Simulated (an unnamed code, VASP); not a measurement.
## One calculation of C, two programs

Contents of POSCAR:

```
C
1.0
    2.4558907252      0.0000000000      0.0000000000
   -1.2279453626      2.1268637570      0.0000000000
    0.0000000000      0.0000000000      6.7677941601
C
4
Direct
    0.0000000000      0.0000000000      0.0025000000
    0.0000000000      0.0000000000      0.5025000000
    0.3333333333      0.6666666667      0.0025000000
    0.6666666667      0.3333333333      0.5025000000
```

File INCAR.step1:

```
  PREC = Accurate
  ENCUT = 520
  ISMEAR = 0
  SIGMA = 0.15
  LREAL = F
  LASPH = T
  NELM = 100
  NBANDS = 16
  GGA = PE
  ALGO = Normal
  EDIFF = 1E-4
  LWAVE = T
  LCHARG = F
```

The input INCAR.step2:

```
  PREC = Accurate
  ENCUT = 520
  EDIFF = 1E-6
  ISMEAR = 0
  SIGMA = 0.15
  LREAL = F
  LASPH = T
  NELM = 100
  ALGO = Normal
  ISIF = 2
  LWAVE = F
  LCHARG = T
  METAGGA = R2SCAN
  LMIXTAU = T
  LELF = T
  LVHAR = T
  NBANDS = 16
  ISTART = 1
```

KPOINTS

```
Automatic mesh
0
Gamma
  24 24 8
```

Input for the unnamed code:

```yaml
crystal:
  lattice:
    - [2.4558907252, 0.0, 0.0]
    - [-1.2279453626, 2.126863757, 0.0]
    - [0.0, 0.0, 6.7677941601]
  atoms:
    - { symbol: C, position: [0.0, 0.0, 0.0025] }
    - { symbol: C, position: [0.0, 0.0, 0.5025] }
    - { symbol: C, position: [0.3333333333, 0.6666666667, 0.0025] }
    - { symbol: C, position: [0.6666666667, 0.3333333333, 0.5025] }
basis:
  ecutwfc: 500
kpoints:
  mp_grid: { grid: [24, 24, 8] }
hamiltonian:
  xc: r2scan
scf:
  occupations: { method: gaussian, width: 0.15 }
output:
  forces: true
  stress: true
  eigenvalues: true
```

Change from the starting cell: strain -0.0400 x Voigt [0, 0, 1, 0, 0, 0], atoms carried along.

Alike in both runs: task single point; functional r2SCAN; k mesh 24 × 24 × 8; occupations gaussian, width 0.15 eV; no spin polarisation.

```csv
,VASP,unnamed code
version,VASP 6.6.1,unnamed code
potentials or method,"VASP PAW PBE potentials, release 64 (C)","scalar-relativistic, plane waves, PAW"
plane-wave cutoff (eV),520,500
valence electrons in the cell,16,16
```

|  | VASP | unnamed code | unnamed code less VASP |
| --- | --- | --- | --- |
| gap on the k mesh at the Fermi level (eV) | none | none | - |
| pressure (GPa) | 1.0 | 0.3 | -0.67 |
| traceless stress, the component that is largest in VASP (GPa) | 0.12 | 0.91 | +0.786 |

VASP's potentials were made for PBE, not for r2SCAN. A gap of «none» marks a metal or a gap that the smearing closes.

Run times:

- unnamed code: 12 s of wall time on 1 thread of an Intel Xeon at 2.7 GHz, started by `dft run input.yaml --threads 1 --pin off --max-ram 2560MiB --backend cpu --events-out ev --progress --plain --runs-dir out`.

Each time is that of a single run on a shared host, so it is rough. A time includes anything else that the run computed. The unnamed code was a development build. These times show the scale of the cost.
